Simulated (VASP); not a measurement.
# CoPdO2 (R-3m) in VASP: notebook

Runs on CoPdO2. Level: PBE. Tasks: relaxation of shape and atoms at fixed volume.

Program: VASP 6.6.1. These are calculated values, not measurements. Logs are shortened: lines on timing, memory, paths and dates and some standing lists are left out, and cuts for length are marked.

## Step 1: The cell of the first run

It takes space group R-3m (No. 166, trigonal). The conventional cell has a = 2.881 Å, b = 2.881 Å, c = 17.967 Å, α = 90.00°, β = 90.00°, γ = 120.00°. Co (site symmetry -3m) has 6 O at 1.92 Å within 2.6 Å. Pd (site symmetry -3m) has 2 O at 2.03 Å within 2.7 Å. Within 2.6 Å of O (site symmetry 3m) lie 3 Co at 1.92 Å and 1 Pd at 2.03 Å and 3 O at 2.55 Å.

## Step 2: Relaxation of shape and atoms at fixed volume, PBE (10.76 Å³/atom)

Contents of INCAR:

```
  PREC = Accurate
  ENCUT = 600
  EDIFF = 1E-6
  ISMEAR = 0
  SIGMA = 0.05
  LREAL = False
  LASPH = True
  NELM = 60
  ALGO = Normal
  ISIF = 4
  LWAVE = False
  LCHARG = False
  GGA = PE
  IBRION = 2
  NSW = 60
  EDIFFG = -0.01
```

Contents of KPOINTS:

```
Automatic mesh
0
Gamma
  14 14 14
```

Contents of POSCAR:

```
CoPdO2
1.0
    1.4403046794      0.8315602944      5.9891534070
   -1.4403046794      0.8315602944      5.9891534070
    0.0000000000     -1.6631205887      5.9891534070
Co Pd O
1 1 2
Direct
    0.5000000000      0.5000000000      0.5000000000
    0.0000000000      0.0000000000      0.0000000000
    0.8871658086      0.8871658086      0.8871658086
    0.1128341914      0.1128341914      0.1128341914
```

Potentials or basis: VASP PAW PBE potentials, release 64 (Co, Pd, O).

Launch:

```console
$ cat potpaw_PBE.64/Co/POTCAR potpaw_PBE.64/Pd/POTCAR potpaw_PBE.64/O/POTCAR > POTCAR
$ mpirun -np 1 vasp_std > vasp.out
```

OUTCAR:

```text
PREC = Accurate
   ENCUT = 600
   EDIFF = 1E-6
   ISMEAR = 0
   LREAL = False
   LASPH = True
   NELM = 60
   ISIF = 4
   GGA = PE
   IBRION = 2
   NSW = 60
   EDIFFG = -0.01

 ion  position               nearest neighbor table
   1  0.500  0.500  0.500-   4 1.92   4 1.92   3 1.92   3 1.92   4 1.92   3 1.92
   2  0.000  0.000  0.000-   3 2.03   4 2.03
   3  0.887  0.887  0.887-   1 1.92   1 1.92   1 1.92   2 2.03
   4  0.113  0.113  0.113-   1 1.92   1 1.92   1 1.92   2 2.03

  LATTYP: Found a trigonal (rhomboedric) cell.
 ALAT       =     6.2157806127
 COS(alpha) =     0.8926140697

  Lattice vectors:

 A1 = (   1.4403046794,   0.8315602944,   5.9891534070)
 A2 = (  -1.4403046794,   0.8315602944,   5.9891534070)
 A3 = (   0.0000000000,  -1.6631205887,   5.9891534070)

Analysis of symmetry for initial positions (statically):
=====================================================================
 Subroutine PRICEL returns:
 Original cell was already a primitive cell.

 Routine SETGRP: Setting up the symmetry group for a
 trigonal (rhombohedral) supercell.

 Subroutine GETGRP returns: Found 12 space group operations
 (whereof 12 operations were pure point group operations)
 out of a pool of 12 trial point group operations.

The static configuration has the point symmetry D_3d.

Analysis of symmetry for dynamics (positions and initial velocities):
=====================================================================
 Subroutine PRICEL returns:
 Original cell was already a primitive cell.

 Routine SETGRP: Setting up the symmetry group for a
 trigonal (rhombohedral) supercell.

 Subroutine GETGRP returns: Found 12 space group operations
 (whereof 12 operations were pure point group operations)
 out of a pool of 12 trial point group operations.

The dynamic configuration has the point symmetry D_3d.

 Subroutine INISYM returns: Found 12 space group operations
 (whereof 12 operations are pure point group operations),
 and found     1 'primitive' translations

----------------------------------------------------------------------------------------

                                     Primitive cell

  volume of cell :      43.0393

  direct lattice vectors                    reciprocal lattice vectors
     1.440304679  0.831560294  5.989153407     0.347148771  0.200426437  0.055656169
    -1.440304679  0.831560294  5.989153407    -0.347148771  0.200426437  0.055656169
     0.000000000 -1.663120589  5.989153407     0.000000000 -0.400852873  0.055656169

  length of vectors
     6.215780613  6.215780613  6.215780613     0.404698203  0.404698203  0.404698203

[... 97 lines left out ...]
   EMIN   =  10.00;   EMAX   =-10.00  energy-range for DOS
   EFERMI =   0.00;   METHOD = LEGACY
   ISMEAR =     0;   SIGMA  =   0.05  broadening in eV -4-tet -1-fermi 0-gaus
   EFERMI_NEDOS =   21; number of points for ismear=-14 and -15
   IALGO  =     38    algorithm
   IMIX   =      4    mixing-type and parameters
     AMIX     =   0.40;   BMIX     =  1.00
     AMIX_MAG =   1.60;   BMIX_MAG =  1.00
  volume/ion in A,a.u.               =      10.76        72.61
  Fermi-wavevector in a.u.,A,eV,Ry     =   1.467485  2.773145 29.300329  2.153513
  Thomas-Fermi vector in A             =   2.583097
   LORBIT       =      0    0 simple, 1 ext, 2 COOP (PROOUT), +10 PAW based schemes
   GGA     = PE    functional components
   LHFCALC =     F    Hartree Fock is set to
   AEXX    =    0.0000 exact exchange contribution
   IVDW    =     0    specifies the selected vdW correction
   LEPSILON=     F    determine dielectric tensor
   LRPA    =     F    only Hartree local field effects (RPA)
 conjugate gradient relaxation of ions
 non-spin polarized calculation
 Gauss-broadening in eV      SIGMA  =   0.05
  energy-cutoff  :      600.00
  volume of cell :       43.04
 maximum number of plane-waves:      1454
 NGX is ok and might be reduce to    50
   NGX = 25   NGY = 25   NGZ = 25

--------------------------------------- Ionic step        1  -------------------------------------------

 number of electron      31.0000002 magnetization

 Free energy of the ion-electron system (eV)
  ---------------------------------------------------
  ext. energy  EPLUGINS =         0.00000000
  ---------------------------------------------------
  free energy    TOTEN  =       -25.59940452 eV

  energy without entropy =      -25.59812132  energy(sigma->0) =      -25.59876292

------------------------ aborting loop because EDIFF is reached ----------------------------------------

  FORCE on cell =-STRESS in cart. coord.  units (eV):
  Direction    XX          YY          ZZ          XY          YZ          ZX
  --------------------------------------------------------------------------------------
  -------------------------------------------------------------------------------------
  Total       -1.0298968     -1.0298968     -1.3767506      0.0000000     -0.0000000      0.0000000
  in kB      -38.3388874    -38.3388874    -51.2508481      0.0000000     -0.0000000      0.0000000
  external PRESSURE =     -42.6428743 kB  Pullay stress =       0.0000000 kB
[... 101 lines left out ...]
--------------------------------------- Ionic step        4  -------------------------------------------

 number of electron      31.0000001 magnetization

 Free energy of the ion-electron system (eV)
  ---------------------------------------------------
  ext. energy  EPLUGINS =         0.00000000
  ---------------------------------------------------
  free energy    TOTEN  =       -25.60000707 eV

  energy without entropy =      -25.59868940  energy(sigma->0) =      -25.59934824

 E-fermi :   7.3007     XC(G=0): -12.2045

 val. band max:        7.2960843394   @ k =  -0.4286   0.5000   0.1429
 cond. band min:       7.3025627371   @ k =  -0.2143   0.2143   0.1429
 fundamental gap:      0.0064783976
 Fermi energy:         7.3007295963

 k-point     1 :       0.0000    0.0000    0.0000
  band No.  band energies     occupation
      1     -13.4168      2.00000
      2     -11.6087      2.00000
      3      -0.9541      2.00000
      4       1.3551      2.00000
      5       1.3551      2.00000
      6       2.4225      2.00000
[... 505 lines left out ...]
      6       2.1564      2.00000
[... 11 lines left out ...]
     18       8.7541      0.00000
     19      10.7960      0.00000

 [... further k-points ...]

------------------------ aborting loop because EDIFF is reached ----------------------------------------

  FORCE on cell =-STRESS in cart. coord.  units (eV):
  Direction    XX          YY          ZZ          XY          YZ          ZX
  --------------------------------------------------------------------------------------
  -------------------------------------------------------------------------------------
  Total       -1.0858381     -1.0858381     -1.0856576      0.0000000     -0.0000000     -0.0000000
  in kB      -40.4213539    -40.4213539    -40.4146338      0.0000000     -0.0000000     -0.0000000
  external PRESSURE =     -40.4191139 kB  Pullay stress =       0.0000000 kB
[... 19 lines left out ...]
  FREE ENERGIE OF THE ION-ELECTRON SYSTEM (eV)
  ---------------------------------------------------
  free  energy   TOTEN  =       -25.6000070741 eV

  energy  without entropy=      -25.5986893974  energy(sigma->0) =      -25.59934824

 reached required accuracy - stopping structural energy minimisation
```

OSZICAR:

```text
N       E                     dE             d eps       ncg     rms          rms(c)
DAV:   1     0.283957232595E+03    0.28396E+03   -0.16874E+04 10952   0.198E+03
DAV:   2     0.396604946599E+00   -0.28356E+03   -0.26434E+03 11791   0.428E+02
DAV:   3    -0.301786270048E+02   -0.30575E+02   -0.29392E+02 12773   0.155E+02
[... 34 lines left out ...]
DAV:   1    -0.255999463798E+02    0.23746E-04   -0.27596E-02 10944   0.135E+00    0.537E-02
DAV:   2    -0.256000184315E+02   -0.72052E-04   -0.73511E-04 12229   0.289E-01    0.519E-02
DAV:   3    -0.256000107098E+02    0.77217E-05   -0.77894E-05 13136   0.194E-01    0.337E-02
DAV:   4    -0.256000077558E+02    0.29540E-05   -0.17388E-05 12429   0.975E-02    0.217E-02
DAV:   5    -0.256000070741E+02    0.68171E-06   -0.39138E-06  8966   0.445E-02
   4 F= -.25600007E+02 E0= -.25599348E+02  d E =-.370421E-04
```

CONTCAR:

```text
CoPdO2
   1.00000000000000
     1.4426462924681740    0.8329122253341916    5.9697267487924890
    -1.4426462924681740    0.8329122253341916    5.9697267487924890
     0.0000000000000000   -1.6658244505715534    5.9697267487929535
  Co              Pd              O
     1     1     2
Direct
     0.5000000000000000    0.5000000000000000    0.5000000000000000
     1.0000000000000000    1.0000000000000000    1.0000000000000000
     0.8870088232082343    0.8870088232082343    0.8870088232082343
     0.1129911767917658    0.1129911767917658    0.1129911767917658

  0.00000000E+00  0.00000000E+00  0.00000000E+00
  0.00000000E+00  0.00000000E+00  0.00000000E+00
  0.00000000E+00  0.00000000E+00  0.00000000E+00
  0.00000000E+00  0.00000000E+00  0.00000000E+00
```

Wall time 25 min (1 thread of Intel Xeon 6975P-C (Granite Rapids), shared host); peak memory 0.61 GiB.

Results:

| Property | Result |
| --- | --- |
| Free energy | -25.6000 eV |
| Energy gained by relaxing | 0.2 meV/atom |
| Ionic steps | 4 |
| Pressure after relaxing | -4.0 GPa |
| Largest force after relaxing | 0.003 eV/Å |
| Band gap on the k mesh | zero (an odd number of electrons rules out a gap without spin polarisation) |

Forces in eV/Å, atoms in the order of the input:
```
Co   0.000  0.000  0.000
Pd   0.000  0.000  0.000
O    0.000  0.000  0.003
O    0.000  0.000 -0.003
```

Step by step:
```tsv
step	energy change (eV)	largest force (eV/Å)	pressure (GPa)	volume (Å³)
1	0.0000	0.0221	-4.26	43.04
2	-0.0006	0.0299	-4.10	43.04
3	-0.0006	0.0299	-4.00	43.04
4	-0.0006	0.0034	-4.04	43.04
```

Final structure:
```
Co Pd O
1.0
     1.44265    0.83291    5.96973
    -1.44265    0.83291    5.96973
     0.00000   -1.66582    5.96973
Co Pd O
1 1 2
Cartesian
  0.0000 0.0000 8.9546
  0.0000 0.0000 17.9092
  0.0000 0.0000 15.8856
  0.0000 0.0000 2.0236
```

Levels at points of the mesh, in eV from the Fermi level:
```
           k point  band 13  band 14  band 15  band 16  band 17  band 18  band 19
(0.00, 0.00, 0.00)    -1.72    -1.47    -1.47    -0.98     1.93     1.93     2.67
(0.50, 0.00, 0.00)    -1.08    -0.83    -0.47     0.64     1.13     1.53     3.42
(0.50, 0.50, 0.00)    -1.07    -0.90    -0.47     0.02     1.82     1.85     3.44
(0.50, 0.50, 0.50)    -1.59    -0.85    -0.85    -0.56     1.66     1.66     3.88
```

Caveat: an odd number of electrons without spin polarisation forces a metal; a magnetic or distorted state may lie lower; the run has no spin polarisation; semilocal functionals often make such compounds metallic where correlation or magnetic order opens a gap, which also shifts bond lengths. Spin polarisation is off, so any magnetic state and its effect on volume and gap are missing.

## Step 3: Relaxation of shape and atoms at fixed volume, PBE (10.97 Å³/atom)

This run uses another cell than the first one, of 10.97 Å³/atom.

Contents of INCAR:

```
PREC     = Accurate       # precision mode
ENCUT    = 600            # plane-wave cutoff, eV
EDIFF    = 1E-6           # SCF threshold, eV
ISMEAR   = 0              # smearing method
SIGMA    = 0.05           # smearing width, eV
LREAL    = False          # projectors in reciprocal space
LASPH    = True           # aspherical terms in the spheres
NELM     = 100            # most SCF steps
ALGO     = Normal         # electronic algorithm
ISIF     = 4              # what is computed and relaxed
LWAVE    = False          # write WAVECAR
LCHARG   = False          # write CHGCAR
GGA      = PE             # functional
IBRION   = 2              # ionic algorithm
NSW      = 60             # ionic steps
EDIFFG   = -0.01          # ionic threshold
```

KPOINTS is that of step 2.

Contents of POSCAR:

```
CoPdO2
1.0
    1.4518754983      0.8382407098      6.0096419216
   -1.4518754983      0.8382407098      6.0096419216
    0.0000000000     -1.6764814196      6.0096419216
Co Pd O
1 1 2
Direct
    0.5000000000      0.5000000000      0.5000000000
    0.0000000000      0.0000000000      0.0000000000
    0.8869145816      0.8869145816      0.8869145816
    0.1130854184      0.1130854184      0.1130854184
```

Potentials or basis: VASP PAW PBE potentials, release 64 (Co, Pd, O).

Launch:

```console
$ cat potpaw_PBE.64/Co/POTCAR potpaw_PBE.64/Pd/POTCAR potpaw_PBE.64/O/POTCAR > POTCAR
$ mpirun -np 1 vasp_std > vasp.out
```

OUTCAR:

```text
PREC = Accurate
   ENCUT = 600
   EDIFF = 1E-6
   ISMEAR = 0
   LREAL = False
   LASPH = True
   NELM = 100
   ISIF = 4
   GGA = PE
   IBRION = 2
   NSW = 60
   EDIFFG = -0.01

 ion  position               nearest neighbor table
   1  0.500  0.500  0.500-   4 1.93   4 1.93   3 1.93   3 1.93   4 1.93   3 1.93
   2  0.000  0.000  0.000-   3 2.04   4 2.04
   3  0.887  0.887  0.887-   1 1.93   1 1.93   1 1.93   2 2.04
   4  0.113  0.113  0.113-   1 1.93   1 1.93   1 1.93   2 2.04

  LATTYP: Found a trigonal (rhomboedric) cell.
 ALAT       =     6.2391013757
 COS(alpha) =     0.8916959584

  Lattice vectors:

 A1 = (   1.4518754983,   0.8382407098,   6.0096419216)
 A2 = (  -1.4518754983,   0.8382407098,   6.0096419216)
 A3 = (   0.0000000000,  -1.6764814196,   6.0096419216)

Analysis of symmetry for initial positions (statically):
=====================================================================
 Subroutine PRICEL returns:
 Original cell was already a primitive cell.

 Routine SETGRP: Setting up the symmetry group for a
 trigonal (rhombohedral) supercell.

 Subroutine GETGRP returns: Found 12 space group operations
 (whereof 12 operations were pure point group operations)
 out of a pool of 12 trial point group operations.

The static configuration has the point symmetry D_3d.

Analysis of symmetry for dynamics (positions and initial velocities):
=====================================================================
 Subroutine PRICEL returns:
 Original cell was already a primitive cell.

 Routine SETGRP: Setting up the symmetry group for a
 trigonal (rhombohedral) supercell.

 Subroutine GETGRP returns: Found 12 space group operations
 (whereof 12 operations were pure point group operations)
 out of a pool of 12 trial point group operations.

The dynamic configuration has the point symmetry D_3d.

 Subroutine INISYM returns: Found 12 space group operations
 (whereof 12 operations are pure point group operations),
 and found     1 'primitive' translations

[... 129 lines left out ...]
 conjugate gradient relaxation of ions
 non-spin polarized calculation
 Gauss-broadening in eV      SIGMA  =   0.05
  energy-cutoff  :      600.00
  volume of cell :       43.88
 maximum number of plane-waves:      1480
 NGX is ok and might be reduce to    50
   NGX = 25   NGY = 25   NGZ = 25

--------------------------------------- Ionic step        1  -------------------------------------------

 number of electron      31.0000003 magnetization

 Free energy of the ion-electron system (eV)
  ---------------------------------------------------
  ext. energy  EPLUGINS =         0.00000000
  ---------------------------------------------------
  free energy    TOTEN  =       -25.57133728 eV

  energy without entropy =      -25.57002641  energy(sigma->0) =      -25.57068185

------------------------ aborting loop because EDIFF is reached ----------------------------------------

  FORCE on cell =-STRESS in cart. coord.  units (eV):
  Direction    XX          YY          ZZ          XY          YZ          ZX
  --------------------------------------------------------------------------------------
  -------------------------------------------------------------------------------------
  Total       -1.9562772     -1.9562772     -2.3000008      0.0000000     -0.0000000     -0.0000000
  in kB      -71.4238102    -71.4238102    -83.9731799      0.0000000     -0.0000000     -0.0000000
  external PRESSURE =     -75.6069335 kB  Pullay stress =       0.0000000 kB
[... 177 lines left out ...]
--------------------------------------- Ionic step        6  -------------------------------------------

 number of electron      31.0000002 magnetization

 Free energy of the ion-electron system (eV)
  ---------------------------------------------------
  ext. energy  EPLUGINS =         0.00000000
  ---------------------------------------------------
  free energy    TOTEN  =       -25.57193264 eV

  energy without entropy =      -25.57059149  energy(sigma->0) =      -25.57126207

 E-fermi :   7.0059     XC(G=0): -12.0888

 val. band max:        7.0056861489   @ k =  -0.4286   0.5000   0.1429
 cond. band min:       7.0099680227   @ k =   0.5000   0.5000   0.0000
 fundamental gap:      0.0042818738
 Fermi energy:         7.0058698789

 k-point     1 :       0.0000    0.0000    0.0000
  band No.  band energies     occupation
      1     -13.5349      2.00000
      2     -11.7646      2.00000
      3      -1.0515      2.00000
      4       1.1810      2.00000
      5       1.1810      2.00000
      6       2.2811      2.00000
[... 505 lines left out ...]
      6       1.9825      2.00000
[... 11 lines left out ...]
     18       8.4442      0.00000
     19      10.4448      0.00000

 [... further k-points ...]

------------------------ aborting loop because EDIFF is reached ----------------------------------------

  FORCE on cell =-STRESS in cart. coord.  units (eV):
  Direction    XX          YY          ZZ          XY          YZ          ZX
  --------------------------------------------------------------------------------------
  -------------------------------------------------------------------------------------
  Total       -2.0034455     -2.0034455     -2.0213714      0.0000000     -0.0000000      0.0000000
  in kB      -73.1459264    -73.1459264    -73.8004019      0.0000000     -0.0000000      0.0000000
  external PRESSURE =     -73.3640849 kB  Pullay stress =       0.0000000 kB
[... 19 lines left out ...]
  FREE ENERGIE OF THE ION-ELECTRON SYSTEM (eV)
  ---------------------------------------------------
  free  energy   TOTEN  =       -25.5719326428 eV

  energy  without entropy=      -25.5705914944  energy(sigma->0) =      -25.57126207

 reached required accuracy - stopping structural energy minimisation
```

CONTCAR:

```text
CoPdO2
   1.00000000000000
     1.4541401032209722    0.8395481800580392    5.9909382667382447
    -1.4541401032209722    0.8395481800580392    5.9909382667382447
     0.0000000000000000   -1.6790963601160784    5.9909382667382447
  Co              Pd              O
     1     1     2
Direct
     0.5000000000000000    0.5000000000000000    0.5000000000000000
     0.0000000000000000    0.0000000000000000    0.0000000000000000
     0.8867705963892334    0.8867705963892334    0.8867705963892334
     0.1132294036107666    0.1132294036107666    0.1132294036107666

  0.00000000E+00  0.00000000E+00  0.00000000E+00
  0.00000000E+00  0.00000000E+00  0.00000000E+00
  0.00000000E+00  0.00000000E+00  0.00000000E+00
  0.00000000E+00  0.00000000E+00  0.00000000E+00
```

Wall time 27 min (1 thread of Intel Xeon 6975P-C (Granite Rapids), shared host); peak memory 0.63 GiB.

Results:

* Free energy: -25.5719 eV
* Energy gained by relaxing: 0.1 meV/atom
* Ionic steps: 6
* Pressure after relaxing: -7.3 GPa
* Band gap on the k mesh: zero (an odd number of electrons rules out a gap without spin polarisation)

Step by step:
```csv
step,energy change (eV),largest force (eV/Å),pressure (GPa),volume (Å³)
1,0.0000,0.0207,-7.56,43.88
2,-0.0006,0.0270,-7.38,43.88
3,-0.0006,0.0273,-7.28,43.88
4,-0.0006,0.0289,-7.32,43.88
5,-0.0006,0.0287,-7.33,43.88
6,-0.0006,0.0015,-7.34,43.88
```

Final structure:
```
CELL_PARAMETERS angstrom
1.45414 0.83955 5.99094
-1.45414 0.83955 5.99094
0.00000 -1.67910 5.99094
ATOMIC_POSITIONS crystal
Co 0.50000 0.50000 0.50000
Pd 0.00000 0.00000 0.00000
O 0.88677 0.88677 0.88677
O 0.11323 0.11323 0.11323
```

Caveat: an odd number of electrons without spin polarisation forces a metal; a magnetic or distorted state may lie lower; the run has no spin polarisation; semilocal functionals often make such compounds metallic where correlation or magnetic order opens a gap, which also shifts bond lengths.
